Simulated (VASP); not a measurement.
# TmCdBr (P4/nmm) in VASP: a series of runs

TmCdBr is run at these levels: PBE; tasks: relaxation of cell and atoms, single point.

All numbers are computed with VASP 6.6.1; they aren't measurements. Logs are shortened: lines on timing, memory, paths and dates and some standing lists are left out, and cuts for length are marked.

## (1) The cell of the first run

It takes space group P4/nmm (No. 129, tetragonal). Conventional cell: a = 4.841 Å, b = 4.841 Å, c = 7.377 Å, α = 90.00°, β = 90.00°, γ = 90.00°. Tm (site symmetry -4m2) has 4 Cd at 3.20 Å and 4 Br at 3.22 Å and 4 Tm at 3.42 Å within 4.2 Å. Cd (site symmetry 4mm) has 6 Br at 3.16 to 4.22 Å and 4 Tm at 3.20 Å within 4.3 Å. Within 4.3 Å of Br (site symmetry 4mm) lie 6 Cd at 3.16 to 4.22 Å and 4 Tm at 3.22 Å.

The cell was built from a structure type or drawn by symmetry, and may not be a known phase.

## (2) Relaxation of cell and atoms, PBE

File INCAR:

```
SYSTEM = TmCdBr
PREC     = Accurate       ! precision mode
ENCUT    = 500            ! plane-wave cutoff, eV
EDIFF    = 1E-7           ! SCF threshold, eV
ISMEAR   = 0              ! smearing method
SIGMA    = 0.1            ! smearing width, eV
LREAL    = .False.        ! projectors in reciprocal space
LASPH    = .True.         ! aspherical terms in the spheres
NELM     = 200            ! most SCF steps
ALGO     = Normal         ! electronic algorithm
ISIF     = 3              ! what is computed and relaxed
LWAVE    = .False.        ! write WAVECAR
LCHARG   = .False.        ! write CHGCAR
GGA      = PE             ! functional
IBRION   = 2              ! ionic algorithm
NSW      = 90             ! ionic steps
EDIFFG   = -0.04          ! ionic threshold
GGA_COMPAT= .False.      
NELMIN   = 4            
LMAXMIX  = 6              ! l up to which the mixer works
```

File KPOINTS:

```
regular mesh
0
Gamma
  4 4 4
  0 0 0
```

File POSCAR:

```
TmCdBr
1.0
    4.8405501044      0.0000000000      0.0000000000
    0.0000000000      4.8405501044      0.0000000000
    0.0000000000      0.0000000000      7.3770563755
Tm Cd Br
2 2 2
Direct
    0.5000000000      0.5000000000      0.0000000000
    0.0000000000      0.0000000000      0.0000000000
    0.0000000000      0.5000000000      0.2837726953
    0.5000000000      0.0000000000      0.7162273047
    0.0000000000      0.5000000000      0.7118024697
    0.5000000000      0.0000000000      0.2881975303
```

Potentials or basis: VASP PAW PBE potentials, release 64 (Tm_3, Cd, Br), 4f in core.

Command:

```console
$ cat potpaw_PBE.64/Tm_3/POTCAR potpaw_PBE.64/Cd/POTCAR potpaw_PBE.64/Br/POTCAR > POTCAR
$ mpirun -np 1 vasp_std > vasp.out
```

OUTCAR:

```text
SYSTEM = TmCdBr
   PREC = Accurate
   ENCUT = 500
   EDIFF = 1E-7
   ISMEAR = 0
   LREAL = .False.
   LASPH = .True.
   NELM = 200
   ISIF = 3
   GGA = PE
   IBRION = 2
   NSW = 90
   EDIFFG = -0.04
   NELMIN = 4

 ion  position               nearest neighbor table
   1  0.500  0.500  0.000-   3 3.20   4 3.20   4 3.20   3 3.20   5 3.22   6 3.22   6 3.22   5 3.22
                             2 3.42   2 3.42   2 3.42   2 3.42
   2  0.000  0.000  0.000-   3 3.20   4 3.20   3 3.20   4 3.20   5 3.22   5 3.22   6 3.22   6 3.22
                             1 3.42   1 3.42   1 3.42   1 3.42
   3  0.000  0.500  0.284-   5 3.16   2 3.20   1 3.20   2 3.20   1 3.20
   4  0.500  0.000  0.716-   6 3.16   2 3.20   1 3.20   1 3.20   2 3.20
   5  0.000  0.500  0.712-   3 3.16   2 3.22   1 3.22   2 3.22   1 3.22
   6  0.500  0.000  0.288-   4 3.16   2 3.22   1 3.22   1 3.22   2 3.22

  LATTYP: Found a simple tetragonal cell.
 ALAT       =     4.8405501044
 C/A-ratio  =     1.5240119855

  Lattice vectors:

 A1 = (   4.8405501044,   0.0000000000,   0.0000000000)
 A2 = (   0.0000000000,   4.8405501044,   0.0000000000)
 A3 = (   0.0000000000,   0.0000000000,   7.3770563755)

Analysis of symmetry for initial positions (statically):
=====================================================================
 Subroutine PRICEL returns:
 Original cell was already a primitive cell.

 Routine SETGRP: Setting up the symmetry group for a
 simple tetragonal supercell.

 Subroutine GETGRP returns: Found 16 space group operations
 (whereof  8 operations were pure point group operations)
 out of a pool of 16 trial point group operations.

The static configuration has the point symmetry D_2d.
 The point group associated with its full space group is D_4h.

Analysis of symmetry for dynamics (positions and initial velocities):
=====================================================================
 Subroutine PRICEL returns:
 Original cell was already a primitive cell.

 Routine SETGRP: Setting up the symmetry group for a
 simple tetragonal supercell.

 Subroutine GETGRP returns: Found 16 space group operations
 (whereof  8 operations were pure point group operations)
 out of a pool of 16 trial point group operations.

The dynamic configuration has the point symmetry D_2d.
 The point group associated with its full space group is D_4h.

 Subroutine INISYM returns: Found 16 space group operations
 (whereof  8 operations are pure point group operations),
 and found     1 'primitive' translations

----------------------------------------------------------------------------------------

                                     Primitive cell

  volume of cell :     172.8513

  direct lattice vectors                    reciprocal lattice vectors
     4.840550104  0.000000000  0.000000000     0.206588090  0.000000000  0.000000000
     0.000000000  4.840550104  0.000000000     0.000000000  0.206588090  0.000000000
     0.000000000  0.000000000  7.377056375     0.000000000  0.000000000  0.135555423

  length of vectors
     4.840550104  4.840550104  7.377056375     0.206588090  0.206588090  0.135555423

  position of ions in fractional coordinates (direct lattice)
     0.500000000  0.500000000  0.000000000
     0.000000000  0.000000000  0.000000000
     0.000000000  0.500000000  0.283772695
     0.500000000  0.000000000  0.716227305
     0.000000000  0.500000000  0.711802470
     0.500000000  0.000000000  0.288197530

  ion indices of the primitive-cell ions
   primitive index   ion index
                 1           1
                 2           2
                 3           3
                 4           4
                 5           5
                 6           6

----------------------------------------------------------------------------------------

 KPOINTS: regular mesh

Automatic generation of k-mesh.
 Grid dimensions read from file:
 generate k-points for:    4    4    4

 Generating k-lattice:

  Cartesian coordinates                     Fractional coordinates (reciprocal lattice)
     0.051647022  0.000000000  0.000000000     0.250000000  0.000000000  0.000000000
     0.000000000  0.051647022  0.000000000     0.000000000  0.250000000  0.000000000
     0.000000000  0.000000000  0.033888856     0.000000000  0.000000000  0.250000000

  Length of vectors
     0.051647022  0.051647022  0.033888856

  Shift w.r.t. Gamma in fractional coordinates (k-lattice)
     0.000000000  0.000000000  0.000000000

 Subroutine IBZKPT returns following result:
 ===========================================

 Found     18 irreducible k-points:

 Following reciprocal coordinates:
            Coordinates               Weight
  0.000000  0.000000  0.000000      1.000000
  0.250000  0.000000  0.000000      4.000000
  0.500000  0.000000  0.000000      2.000000
  0.250000  0.250000  0.000000      4.000000
  0.500000  0.250000  0.000000      4.000000
  0.500000  0.500000  0.000000      1.000000
[... 10 lines left out ...]
  0.500000  0.250000  0.500000      4.000000
  0.500000  0.500000  0.500000      1.000000
   k-points           NKPTS =     18   k-points in BZ     NKDIM =     18   number of bands    NBANDS=     33
   number of dos      NEDOS =    301   number of ions     NIONS =      6
   total plane-waves  NPLWV =  69984
   dimension x,y,z NGX =    36 NGY =   36 NGZ =   54
   dimension x,y,z NGXF=    72 NGYF=   72 NGZF=  108
   ions per type =               2   2   2
   NGX,Y,Z   is equivalent  to a cutoff of  12.36, 12.36, 12.17 a.u.
   NGXF,Y,Z  is equivalent  to a cutoff of  24.73, 24.73, 24.34 a.u.
 SYSTEM =  TmCdBr
   PREC   = accura    normal or accurate (medium, high low for compatibility)
   ISTART =      0    job   : 0-new  1-cont  2-samecut
   ICHARG =      2    charge: 1-file 2-atom 10-const
   ISPIN  =      1    spin polarized calculation?
   LNONCOLLINEAR =      F non collinear calculations
   LSORBIT =      F    spin-orbit coupling
   LASPH  =      T    aspherical Exc in radial PAW
   ENCUT  =  500.0 eV  36.75 Ry    6.06 a.u.   8.83  8.83 13.45*2*pi/ulx,y,z
   NELM   =    200;   NELMIN=  4; NELMDL= -5     # of ELM steps
   EDIFF  = 0.1E-06   stopping-criterion for ELM
   LREAL  =      F    real-space projection
   EDIFFG = -.4E-01   stopping-criterion for IOM
   NSW    =     90    number of steps for IOM
   IBRION =      2    ionic relax: 0-MD 1-quasi-New 2-CG
   NFREE  =      1    steps in history (QN), initial steepest desc. (CG)
   ISIF   =      3    stress and relaxation
   ISYM   =      2    0-nonsym 1-usesym 2-fastsym
   POTIM  = 0.5000    time-step for ionic-motion
   TEBEG  =    0.0;   TEEND  =   0.0 temperature during run
   PSTRESS=    0.0 pullay stress
   NELECT =      56.0000    total number of electrons
   NUPDOWN=      -1.0000    fix difference up-down
   EMIN   =  10.00;   EMAX   =-10.00  energy-range for DOS
   EFERMI =   0.00;   METHOD = LEGACY
   ISMEAR =     0;   SIGMA  =   0.10  broadening in eV -4-tet -1-fermi 0-gaus
   EFERMI_NEDOS =   21; number of points for ismear=-14 and -15
   IALGO  =     38    algorithm
   IMIX   =      4    mixing-type and parameters
     AMIX     =   0.40;   BMIX     =  1.00
     AMIX_MAG =   1.60;   BMIX_MAG =  1.00
  volume/ion in A,a.u.               =      28.81       194.41
  Fermi-wavevector in a.u.,A,eV,Ry     =   1.124381  2.124771 17.200916  1.264232
  Thomas-Fermi vector in A             =   2.261052
   LORBIT       =      0    0 simple, 1 ext, 2 COOP (PROOUT), +10 PAW based schemes
   GGA     = PE    functional components
   LHFCALC =     F    Hartree Fock is set to
   AEXX    =    0.0000 exact exchange contribution
   IVDW    =     0    specifies the selected vdW correction
   LEPSILON=     F    determine dielectric tensor
   LRPA    =     F    only Hartree local field effects (RPA)
 conjugate gradient relaxation of ions
 non-spin polarized calculation
 Gauss-broadening in eV      SIGMA  =   0.10
  energy-cutoff  :      500.00
  volume of cell :      172.85
 maximum number of plane-waves:      4416
 NGX is ok and might be reduce to    36
   NGX = 17   NGY = 17   NGZ = 27

--------------------------------------- Ionic step        1  -------------------------------------------

 number of electron      55.9999992 magnetization

 Free energy of the ion-electron system (eV)
  ---------------------------------------------------
  ext. energy  EPLUGINS =         0.00000000
  ---------------------------------------------------
  free energy    TOTEN  =       -15.97498308 eV

  energy without entropy =      -15.96437250  energy(sigma->0) =      -15.96967779

------------------------ aborting loop because EDIFF is reached ----------------------------------------

  FORCE on cell =-STRESS in cart. coord.  units (eV):
  Direction    XX          YY          ZZ          XY          YZ          ZX
  --------------------------------------------------------------------------------------
  -------------------------------------------------------------------------------------
  Total        0.5808024      0.5808024     -0.1554114      0.0000000     -0.0000000      0.0000000
  in kB        5.3835214      5.3835214     -1.4405253      0.0000000     -0.0000000      0.0000000
  external PRESSURE =       3.1088392 kB  Pullay stress =       0.0000000 kB
[... 145 lines left out ...]
  energy  without entropy=      -15.9707630735  energy(sigma->0) =      -15.97633306

--------------------------------------- Ionic step        5  -------------------------------------------

 number of electron      55.9999992 magnetization

 Free energy of the ion-electron system (eV)
  ---------------------------------------------------
  ext. energy  EPLUGINS =         0.00000000
  ---------------------------------------------------
  free energy    TOTEN  =       -15.98312476 eV

  energy without entropy =      -15.97210183  energy(sigma->0) =      -15.97761329

 E-fermi :   3.0208     XC(G=0):  -9.3025

 val. band max:        2.9440434192   @ k =   0.2500   0.0000   0.0000
 cond. band min:       3.0464951253   @ k =   0.0000   0.0000   0.0000
 fundamental gap:      0.1024517060
 Fermi energy:         3.0207614940

 k-point     1 :       0.0000    0.0000    0.0000
  band No.  band energies     occupation
      1     -23.2902      2.00000
      2     -23.2127      2.00000
      3     -23.1507      2.00000
      4     -23.1507      2.00000
      5     -22.8683      2.00000
      6     -22.8683      2.00000
[... 670 lines left out ...]
  FREE ENERGIE OF THE ION-ELECTRON SYSTEM (eV)
  ---------------------------------------------------
  free  energy   TOTEN  =       -15.9831247552 eV

  energy  without entropy=      -15.9721018347  energy(sigma->0) =      -15.97761329

 reached required accuracy - stopping structural energy minimisation
```

It took 5.3 min on 1 thread of Intel Xeon Platinum 8259CL at 2.50GHz (Skylake/Cascade Lake), shared host; peak memory 0.32 GiB.

Results:

| Quantity | Value |
| --- | --- |
| Free energy | -15.9831 eV |
| Relaxed volume | 29.05 Å³/atom |
| Relaxed cell | a = 4.897 Å, b = 4.897 Å, c = 7.268 Å, α = 90.00°, β = 90.00°, γ = 90.00° |
| Space group after relaxing (to 0.1 Å) | P4/nmm (No. 129) |
| Energy gained by relaxing | 1.4 meV/atom |
| Ionic steps | 5 |
| Pressure after relaxing | 0.0 GPa |
| Band gap on the k mesh | zero (bands 28 and 29 overlap by 0.33 eV) |

Forces in eV/Å, atoms in the order of the input:
```
Tm   0.000  0.000  0.000
Tm   0.000  0.000  0.000
Cd   0.000  0.000  0.003
Cd   0.000  0.000 -0.003
Br   0.000  0.000 -0.003
Br   0.000  0.000  0.003
```

The path:
| step | energy change (eV) | largest force (eV/Å) | pressure (GPa) | volume (Å³) |
| --- | --- | --- | --- | --- |
| 1 | 0.0000 | 0.0389 | 0.31 | 172.85 |
| 2 | -0.0041 | 0.0281 | 0.02 | 174.25 |
| 3 | -0.0050 | 0.0320 | -0.20 | 175.35 |
| 4 | -0.0069 | 0.0171 | -0.13 | 174.92 |
| 5 | -0.0081 | 0.0030 | -0.02 | 174.28 |

Final structure:
```
Tm Cd Br
1.0
     4.89681    0.00000    0.00000
     0.00000    4.89681    0.00000
     0.00000    0.00000    7.26804
Tm Cd Br
2 2 2
Direct
  0.50000 0.50000 0.00000
  0.00000 0.00000 0.00000
  0.00000 0.50000 0.28439
  0.50000 0.00000 0.71561
  0.00000 0.50000 0.71286
  0.50000 0.00000 0.28714
```

Caveat: spin-orbit coupling is left out, which moves the levels of the heavy elements; the 4f electrons are frozen in the core, so they carry no moment and show no levels; the run has no spin polarisation. Spin polarisation is off, so any magnetic state and its effect on volume and gap are missing.

## (3) Single point, PBE

This run uses another cell than the first one, of 29.11 Å³/atom.

File INCAR:

```
SYSTEM = TmCdBr
PREC = Accurate ; ENCUT = 500
EDIFF = 1E-6 ; ISMEAR = 0
SIGMA = 0.1 ; LREAL = .False.
LASPH = .True. ; NELM = 200
ALGO = Normal ; ISIF = 2
LWAVE = .False. ; LCHARG = .False.
GGA = PE ; NBANDS = 37
GGA_COMPAT = .False. ; LMAXMIX = 6
```

File KPOINTS:

```
Automatic mesh
0
Gamma
  8 8 6
  0 0 0
```

File POSCAR:

```
TmCdBr
1.0
    4.9649406408      0.0000000000      0.0000000000
    0.0000000000      4.9649406408      0.0000000000
    0.0000000000      0.0000000000      7.0844397137
Tm Cd Br
2 2 2
Direct
    0.5000000000      0.5000000000      0.0000000000
    0.0000000000      0.0000000000      0.0000000000
    0.0000000000      0.5000000000      0.2772136062
    0.5000000000      0.0000000000      0.7227863938
    0.0000000000      0.5000000000      0.7039075139
    0.5000000000      0.0000000000      0.2960924861
```

Potentials or basis: VASP PAW PBE potentials, release 64 (Tm_3, Cd, Br), 4f in core.

Command:

```console
$ cat potpaw_PBE.64/Tm_3/POTCAR potpaw_PBE.64/Cd/POTCAR potpaw_PBE.64/Br/POTCAR > POTCAR
$ mpirun -np 1 vasp_std > vasp.out
```

Wall time 4.9 min (1 thread of Intel Xeon Platinum 8259CL at 2.50GHz (Skylake/Cascade Lake), shared host); peak memory 0.48 GiB.

It converged, with:

| Quantity | Value |
| --- | --- |
| Free energy | -15.9399 eV |
| Pressure | 0.3 GPa |
| Largest force | 0.047 eV/Å |
| Band gap on the k mesh | zero (bands 28 and 29 overlap by 0.42 eV) |

Forces on the atoms (eV/Å):
```
Tm   0.000  0.000  0.000
Tm   0.000  0.000  0.000
Cd   0.000  0.000  0.047
Cd   0.000  0.000 -0.047
Br   0.000  0.000  0.020
Br   0.000  0.000 -0.020
```

Levels at points of the mesh, in eV from the Fermi level:
```csv
k point,band 24,band 25,band 26,band 27,band 28,band 29,band 30,band 31,band 32,band 33
"(0.00, 0.00, 0.00)",-4.73,-4.71,-3.85,-0.32,0.10,0.88,1.00,1.00,1.71,1.86
"(0.50, 0.00, 0.00)",-4.53,-2.52,-2.52,-0.22,-0.22,0.19,0.19,1.25,1.25,1.73
"(0.50, 0.50, 0.00)",-4.78,-3.54,-3.54,-0.64,-0.64,1.67,1.67,1.69,1.69,1.74
"(0.00, 0.00, 0.50)",-4.55,-3.08,-2.75,-1.06,-0.47,-0.32,1.16,1.31,1.31,1.84
"(0.50, 0.00, 0.50)",-4.54,-2.18,-2.18,-0.83,-0.83,0.18,0.18,0.50,0.50,2.03
"(0.50, 0.50, 0.50)",-5.25,-3.29,-3.29,-0.65,-0.65,1.40,1.40,1.47,1.47,1.56
```

Caveat: spin-orbit coupling is left out, which moves the levels of the heavy elements; the 4f electrons are frozen in the core, so they carry no moment and show no levels; the run has no spin polarisation. Spin polarisation is off, so any magnetic state and its effect on volume and gap are missing.
